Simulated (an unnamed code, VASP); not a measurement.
# Mo: VASP beside the unnamed code

POSCAR

```
Mo
1.0
   -1.5710000000      1.4767400000      1.5710000000
    1.5710000000     -1.4767400000      1.5710000000
    1.5710000000      1.4767400000     -1.5710000000
Mo
1
Direct
    0.0000000000      0.0000000000      0.0000000000
```

INCAR.step1

```
SYSTEM = Mo
PREC = Accurate
ENCUT = 520
ISMEAR = 0
SIGMA = 0.15
LREAL = .FALSE.
LASPH = .TRUE.
NELM = 100
NBANDS = 13
GGA = PE
ALGO = Normal
EDIFF = 1E-4
LWAVE = .TRUE.
LCHARG = .FALSE.
```

Contents of INCAR.step2:

```
SYSTEM = Mo
PREC = Accurate
ENCUT = 520
EDIFF = 1E-6
ISMEAR = 0
SIGMA = 0.15
LREAL = .FALSE.
LASPH = .TRUE.
NELM = 100
ALGO = Normal
ISIF = 2
LWAVE = .FALSE.
LCHARG = .FALSE.
METAGGA = R2SCAN
LMIXTAU = .TRUE.
NBANDS = 13
ISTART = 1
```

File KPOINTS:

```
Automatic mesh
0
G
  22 22 22
  0 0 0
```

Input for the unnamed code:

```yaml
crystal:
  lattice:
    - [-1.571, 1.47674, 1.571]
    - [1.571, -1.47674, 1.571]
    - [1.571, 1.47674, -1.571]
  atoms:
    - { symbol: Mo, position: [0.0, 0.0, 0.0] }
basis:
  ecutwfc: 500
kpoints:
  mp_grid: { grid: [22, 22, 22] }
hamiltonian:
  xc: r2scan
scf:
  occupations: { method: gaussian, width: 0.15 }
output:
  forces: true
  stress: true
  eigenvalues: true
```

Change from the starting cell: strain -0.0600 x Voigt [0, 1, 0, 0, 0, 0], atoms carried along.

Alike in both runs: task single point; functional r2SCAN; k mesh 22 × 22 × 22; occupations gaussian, width 0.15 eV; no spin polarisation.

```csv
,VASP,unnamed code
version,VASP 6.6.1,unnamed code
potentials or method,"VASP PAW PBE potentials, release 64 (Mo_sv)","scalar-relativistic, plane waves, PAW"
plane-wave cutoff (eV),520,500
valence electrons in the cell,14,14
```

```csv
,VASP,unnamed code,unnamed code less VASP
gap on the k mesh at the Fermi level (eV),none,none,-
pressure (GPa),24.1,22.6,-1.56
"traceless stress, the component that is largest in VASP (GPa)",15.84,15.85,+0.006
```

VASP's potentials were made for PBE, not for r2SCAN. A gap of «none» marks a metal or a gap that the smearing closes.

Run times:

|  | VASP | unnamed code |
| --- | --- | --- |
| wall time | not given | 11 s |
| run on | 1 core | 1 thread |
| processor | Intel Xeon Platinum 8375C (Ice Lake) | Intel Xeon Platinum 8488C (Sapphire Rapids) |
| launch command | `mpirun -np 1 vasp_std > vasp.out` | `dft run input.yaml --threads 1 --pin off --max-ram 2560MiB --backend cpu --events-out ev --progress --plain --runs-dir out` |

Each time is that of a single run on a shared host, so it is rough. A run may also have computed things that aren't shown. The unnamed code was a development build. These times show the scale of the cost.
